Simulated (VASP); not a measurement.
ZnAg, 2 atoms in the cell. It takes space group Cmmm (No. 65, orthorhombic). Conventional cell: a = 3.102 Å, b = 4.599 Å, c = 4.429 Å, α = 90.00°, β = 90.00°, γ = 90.00°. Zn (site symmetry mmm) has 8 Ag at 2.70 to 3.19 Å and 6 Zn at 2.77 to 3.10 Å within 3.6 Å. Ag (site symmetry mmm) has 8 Zn at 2.70 to 3.19 Å and 6 Ag at 2.77 to 3.10 Å within 3.6 Å. 

```yaml
Program: VASP 6.6.1
Task: relaxation of volume and atoms at fixed shape
Functional: PBEsol
Potentials_or_basis: VASP PAW PBE potentials, release 64 (Zn, Ag)
Cutoff: 500 eV
k_mesh: 10 × 10 × 6
Occupations: gaussian, width 0.05 eV
Spin: no spin polarisation
Dipole_correction: no
Further_INCAR_settings: ALGO = Normal; EDIFF = 1e-07; IBRION = 2; EDIFFG = -0.03; NSW = 60; ISIF = 8
```

Potentials or basis: VASP PAW PBE potentials, release 64 (Zn, Ag).

Command:

```bash
$ cat potpaw_PBE.64/Zn/POTCAR potpaw_PBE.64/Ag/POTCAR > POTCAR
$ mpirun -np 1 vasp_std > vasp.out
```

Hardware: 1 thread of Intel(R) Xeon(R) Processor (Emerald Rapids), on a shared host.

Task: How long does it take, and how much memory?

Result: Run time: 88 s on 1 thread of Intel(R) Xeon(R) Processor (Emerald Rapids) (shared host), peak memory 0.19 GiB. Counts: scf iterations 32, k points 124, ion steps 3.
